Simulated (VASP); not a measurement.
# Si (Fd-3m) in VASP: single point with LDA

Aim: the single point of Si with LDA.

Program: VASP 6.6.1. These are calculated values, not measurements. Logs are shortened: lines on timing, memory, paths and dates and some standing lists are left out, and cuts for length are marked.

## (1) The cell of the first run

The structure is cubic, space group Fd-3m (No. 227). The conventional cell has a = 5.431 Å, b = 5.431 Å, c = 5.431 Å, α = 90.00°, β = 90.00°, γ = 90.00°. Within 3.1 Å of Si (site symmetry -43m) lie 4 Si at 2.35 Å.

## (2) Single point, LDA

Input file INCAR:

```
PREC = Accurate ; ENCUT = 500
EDIFF = 1E-6 ; ISMEAR = 0
SIGMA = 0.01 ; LREAL = F
LASPH = T ; NELM = 120
ALGO = Normal ; ISIF = 2
LWAVE = F ; LCHARG = T
LELF = T ; LVHAR = T
NBANDS = 11 ; GGA_COMPAT = F
```

Input file KPOINTS:

```
Automatic mesh
0
Gamma
  8 8 8
```

Input file POSCAR:

```
Si
1.0
    0.0000000000      2.7155000000      2.7155000000
    2.7155000000      0.0000000000      2.7155000000
    2.7155000000      2.7155000000      0.0000000000
Si
2
Direct
    0.0000000000      0.0000000000      0.0000000000
    0.2500000000      0.2500000000      0.2500000000
```

Potentials or basis: VASP PAW LDA potentials, release 64 (Si).

Started as:

```sh
$ cat potpaw_LDA.64/Si/POTCAR > POTCAR
$ mpirun -np 1 vasp_std > vasp.out
```

OUTCAR:

```text
PREC = Accurate
   ENCUT = 500
   EDIFF = 1E-6
   ISMEAR = 0
   LREAL = F
   LASPH = T
   NELM = 120
   ISIF = 2

 ion  position               nearest neighbor table
   1  0.000  0.000  0.000-   2 2.35   2 2.35   2 2.35   2 2.35
   2  0.250  0.250  0.250-   1 2.35   1 2.35   1 2.35   1 2.35

  LATTYP: Found a face centered cubic cell.
 ALAT       =     5.4310000000

  Lattice vectors:

 A1 = (   0.0000000000,   2.7155000000,   2.7155000000)
 A2 = (   2.7155000000,   0.0000000000,   2.7155000000)
 A3 = (   2.7155000000,   2.7155000000,   0.0000000000)

Analysis of symmetry for initial positions (statically):
=====================================================================
 Subroutine PRICEL returns:
 Original cell was already a primitive cell.

 Routine SETGRP: Setting up the symmetry group for a
 face centered cubic supercell.

 Subroutine GETGRP returns: Found 48 space group operations
 (whereof 24 operations were pure point group operations)
 out of a pool of 48 trial point group operations.

The static configuration has the point symmetry T_d .
 The point group associated with its full space group is O_h .

Analysis of symmetry for dynamics (positions and initial velocities):
=====================================================================
 Subroutine PRICEL returns:
 Original cell was already a primitive cell.

 Routine SETGRP: Setting up the symmetry group for a
 face centered cubic supercell.

 Subroutine GETGRP returns: Found 48 space group operations
 (whereof 24 operations were pure point group operations)
 out of a pool of 48 trial point group operations.

The dynamic configuration has the point symmetry T_d .
 The point group associated with its full space group is O_h .

 Subroutine INISYM returns: Found 48 space group operations
 (whereof 24 operations are pure point group operations),
 and found     1 'primitive' translations

----------------------------------------------------------------------------------------

                                     Primitive cell

  volume of cell :      40.0479

  direct lattice vectors                    reciprocal lattice vectors
     0.000000000  2.715500000  2.715500000    -0.184128153  0.184128153  0.184128153
     2.715500000  0.000000000  2.715500000     0.184128153 -0.184128153  0.184128153
     2.715500000  2.715500000  0.000000000     0.184128153  0.184128153 -0.184128153

  length of vectors
     3.840296929  3.840296929  3.840296929     0.318919316  0.318919316  0.318919316

  position of ions in fractional coordinates (direct lattice)
     0.000000000  0.000000000  0.000000000
     0.250000000  0.250000000  0.250000000

  ion indices of the primitive-cell ions
   primitive index   ion index
                 1           1
                 2           2

----------------------------------------------------------------------------------------

 KPOINTS: Automatic mesh

Automatic generation of k-mesh.
 Grid dimensions read from file:
 generate k-points for:    8    8    8

 Generating k-lattice:

  Cartesian coordinates                     Fractional coordinates (reciprocal lattice)
    -0.023016019  0.023016019  0.023016019     0.125000000  0.000000000  0.000000000
     0.023016019 -0.023016019  0.023016019     0.000000000  0.125000000  0.000000000
     0.023016019  0.023016019 -0.023016019     0.000000000  0.000000000  0.125000000

  Length of vectors
     0.039864915  0.039864915  0.039864915

  Shift w.r.t. Gamma in fractional coordinates (k-lattice)
     0.000000000  0.000000000  0.000000000

 Subroutine IBZKPT returns following result:
 ===========================================

 Found     29 irreducible k-points:

 Following reciprocal coordinates:
            Coordinates               Weight
  0.000000  0.000000  0.000000      1.000000
  0.125000  0.000000  0.000000      8.000000
  0.250000  0.000000  0.000000      8.000000
  0.375000  0.000000  0.000000      8.000000
  0.500000  0.000000  0.000000      4.000000
  0.125000  0.125000  0.000000      6.000000
[... 16 lines left out ...]
  0.500000  0.250000  0.125000     48.000000
 -0.375000  0.250000  0.125000     24.000000
 [... further k-points ...]
   k-points           NKPTS =     29   k-points in BZ     NKDIM =     29   number of bands    NBANDS=     11
   number of dos      NEDOS =    301   number of ions     NIONS =      2
   total plane-waves  NPLWV =  21952
   dimension x,y,z NGX =    28 NGY =   28 NGZ =   28
   dimension x,y,z NGXF=    56 NGYF=   56 NGZF=   56
   ions per type =               2
   NGX,Y,Z   is equivalent  to a cutoff of  12.12, 12.12, 12.12 a.u.
   NGXF,Y,Z  is equivalent  to a cutoff of  24.24, 24.24, 24.24 a.u.
 SYSTEM =  unknown system
   PREC   = accura    normal or accurate (medium, high low for compatibility)
   ISTART =      0    job   : 0-new  1-cont  2-samecut
   ICHARG =      2    charge: 1-file 2-atom 10-const
   ISPIN  =      1    spin polarized calculation?
   LNONCOLLINEAR =      F non collinear calculations
   LSORBIT =      F    spin-orbit coupling
   LASPH  =      T    aspherical Exc in radial PAW
   ENCUT  =  500.0 eV  36.75 Ry    6.06 a.u.   7.00  7.00  7.00*2*pi/ulx,y,z
   NELM   =    120;   NELMIN=  2; NELMDL= -5     # of ELM steps
   EDIFF  = 0.1E-05   stopping-criterion for ELM
   LREAL  =      F    real-space projection
   EDIFFG = 0.1E-04   stopping-criterion for IOM
   NSW    =      0    number of steps for IOM
   IBRION =     -1    ionic relax: 0-MD 1-quasi-New 2-CG
   NFREE  =      0    steps in history (QN), initial steepest desc. (CG)
   ISIF   =      2    stress and relaxation
   ISYM   =      2    0-nonsym 1-usesym 2-fastsym
   POTIM  = 0.5000    time-step for ionic-motion
   TEBEG  =    0.0;   TEEND  =   0.0 temperature during run
   PSTRESS=    0.0 pullay stress
   NELECT =       8.0000    total number of electrons
   NUPDOWN=      -1.0000    fix difference up-down
   EMIN   =  10.00;   EMAX   =-10.00  energy-range for DOS
   EFERMI =   0.00;   METHOD = LEGACY
   ISMEAR =     0;   SIGMA  =   0.01  broadening in eV -4-tet -1-fermi 0-gaus
   EFERMI_NEDOS =   21; number of points for ismear=-14 and -15
   IALGO  =     38    algorithm
   IMIX   =      4    mixing-type and parameters
     AMIX     =   0.40;   BMIX     =  1.00
     AMIX_MAG =   1.60;   BMIX_MAG =  1.00
  volume/ion in A,a.u.               =      20.02       135.13
  Fermi-wavevector in a.u.,A,eV,Ry     =   0.956999  1.808467 12.460868  0.915848
  Thomas-Fermi vector in A             =   2.085978
   LORBIT       =      0    0 simple, 1 ext, 2 COOP (PROOUT), +10 PAW based schemes
   GGA     = CA    functional components
   LHFCALC =     F    Hartree Fock is set to
   AEXX    =    0.0000 exact exchange contribution
   IVDW    =     0    specifies the selected vdW correction
   LEPSILON=     F    determine dielectric tensor
   LRPA    =     F    only Hartree local field effects (RPA)
 non-spin polarized calculation
 Gauss-broadening in eV      SIGMA  =   0.01
  energy-cutoff  :      500.00
  volume of cell :       40.05
 maximum number of plane-waves:      1036
   NGX = 13   NGY = 13   NGZ = 13

 number of electron       8.0000001 magnetization

 Free energy of the ion-electron system (eV)
  ---------------------------------------------------
  ext. energy  EPLUGINS =         0.00000000
  ---------------------------------------------------
  free energy    TOTEN  =       -11.91274917 eV

  energy without entropy =      -11.91274917  energy(sigma->0) =      -11.91274917

 E-fermi :   5.8893     XC(G=0):  -9.6045

 val. band max:        5.7697531566   @ k =   0.0000   0.0000   0.0000
 cond. band min:       6.2840698817   @ k =   0.3750   0.3750   0.0000
 fundamental gap:      0.5143167251
 Fermi energy:         5.8892611877

 k-point     1 :       0.0000    0.0000    0.0000
  band No.  band energies     occupation
      1      -6.1868      2.00000
      2       5.7698      2.00000
      3       5.7698      2.00000
      4       5.7698      2.00000
      5       8.2930      0.00000
      6       8.2930      0.00000
      7       8.2930      0.00000
      8       8.9768      0.00000
      9      13.4451      0.00000
     10      13.4964      0.00000
     11      13.4964      0.00000

 k-point     2 :       0.1250    0.0000    0.0000
  band No.  band energies     occupation
      1      -5.9826      2.00000
      2       4.1575      2.00000
      3       5.4802      2.00000
      4       5.4802      2.00000
      5       8.1907      0.00000
      6       8.7170      0.00000
      7       8.7170      0.00000
      8      10.3493      0.00000
      9      12.9914      0.00000
     10      12.9914      0.00000
     11      14.2513      0.00000

 k-point     3 :       0.2500    0.0000    0.0000
  band No.  band energies     occupation
      1      -5.3867      2.00000
      2       1.8271      2.00000
      3       5.0107      2.00000
      4       5.0107      2.00000
      5       7.6967      0.00000
      6       9.2315      0.00000
      7       9.2315      0.00000
      8      12.5328      0.00000
      9      12.9312      0.00000
     10      12.9312      0.00000
     11      14.5408      0.00000

 k-point     4 :       0.3750    0.0000    0.0000
  band No.  band energies     occupation
      1      -4.4910      2.00000
      2      -0.1940      2.00000
      3       4.6856      2.00000
      4       4.6856      2.00000
      5       7.3269      0.00000
      6       9.1732      0.00000
      7       9.1732      0.00000
      8      13.4465      0.00000
      9      14.3077      0.00000
     10      14.3077      0.00000
     11      15.2551      0.00000

 k-point     5 :       0.5000    0.0000    0.0000
  band No.  band energies     occupation
      1      -3.8487      2.00000
      2      -1.2203      2.00000
      3       4.5746      2.00000
      4       4.5746      2.00000
      5       7.1976      0.00000
      6       9.0608      0.00000
      7       9.0608      0.00000
      8      13.2831      0.00000
      9      16.2864      0.00000
     10      16.2864      0.00000
     11      16.9068      0.00000
[... 211 lines left out ...]
 k-point    21 :       0.5000    0.5000    0.0000
  band No.  band energies     occupation
      1      -2.0439      2.00000
      2      -2.0439      2.00000
      3       2.9169      2.00000
      4       2.9169      2.00000
      5       6.3730      0.00000
      6       6.3730      0.00000
      7      15.7458      0.00000
      8      15.7458      0.00000
      9      16.6908      0.00000
     10      16.6908      0.00000
     11      18.2860      0.00000

 k-point    22 :       0.3750    0.2500    0.1250
  band No.  band energies     occupation
      1      -4.8569      2.00000
      2       1.4729      2.00000
      3       3.0383      2.00000
      4       4.3384      2.00000
      5       8.1440      0.00000
      6       9.5861      0.00000
      7       9.8861      0.00000
      8      11.2073      0.00000
      9      13.4891      0.00000
     10      15.9313      0.00000
     11      16.6487      0.00000

 k-point    23 :       0.5000    0.2500    0.1250
  band No.  band energies     occupation
      1      -3.9671      2.00000
      2      -0.0791      2.00000
      3       2.4274      2.00000
      4       3.8339      2.00000
      5       8.5662      0.00000
      6       9.2458      0.00000
      7      10.7007      0.00000
      8      11.6383      0.00000
      9      14.7089      0.00000
     10      15.3731      0.00000
     11      17.6249      0.00000

 k-point    24 :      -0.3750    0.2500    0.1250
  band No.  band energies     occupation
      1      -3.3111      2.00000
      2      -1.0280      2.00000
      3       2.2987      2.00000
      4       3.6034      2.00000
      5       8.7550      0.00000
      6       8.8194      0.00000
      7      11.6129      0.00000
      8      12.7957      0.00000
      9      13.0669      0.00000
     10      16.2467      0.00000
     11      17.3484      0.00000

 [... further k-points ...]

------------------------ aborting loop because EDIFF is reached ----------------------------------------

  FORCE on cell =-STRESS in cart. coord.  units (eV):
  Direction    XX          YY          ZZ          XY          YZ          ZX
  --------------------------------------------------------------------------------------
  -------------------------------------------------------------------------------------
  Total       -0.3634716     -0.3634716     -0.3634716     -0.0000000      0.0000000      0.0000000
  in kB      -14.5412484    -14.5412484    -14.5412484     -0.0000000      0.0000000      0.0000000
  external PRESSURE =     -14.5412484 kB  Pullay stress =       0.0000000 kB

 VOLUME and BASIS-vectors are now :
 -----------------------------------------------------------------------------
  energy-cutoff  :      500.00
  volume of cell :       40.05
      direct lattice vectors                 reciprocal lattice vectors
     0.000000000  2.715500000  2.715500000    -0.184128153  0.184128153  0.184128153
     2.715500000  0.000000000  2.715500000     0.184128153 -0.184128153  0.184128153
     2.715500000  2.715500000  0.000000000     0.184128153  0.184128153 -0.184128153

 POSITION                                       TOTAL-FORCE (eV/Angst)
 -----------------------------------------------------------------------------------
      0.00000      0.00000      0.00000        -0.000000     -0.000000      0.000000
      1.35775      1.35775      1.35775         0.000000      0.000000     -0.000000
 -----------------------------------------------------------------------------------
    total drift:                                0.000000      0.000000     -0.000000

  FREE ENERGIE OF THE ION-ELECTRON SYSTEM (eV)
  ---------------------------------------------------
  free  energy   TOTEN  =       -11.9127491730 eV

  energy  without entropy=      -11.9127491730  energy(sigma->0) =      -11.91274917
```

It took 8.8 s on 1 thread of Intel Xeon 8481C, shared host; peak memory 0.13 GiB.

What came out:

| Quantity | Value |
| --- | --- |
| Free energy | -11.9127 eV |
| Pressure | -1.5 GPa |
| Band gap on the k mesh | 0.51 eV (least direct gap 2.52 eV) |

A k mesh can miss the band edges.
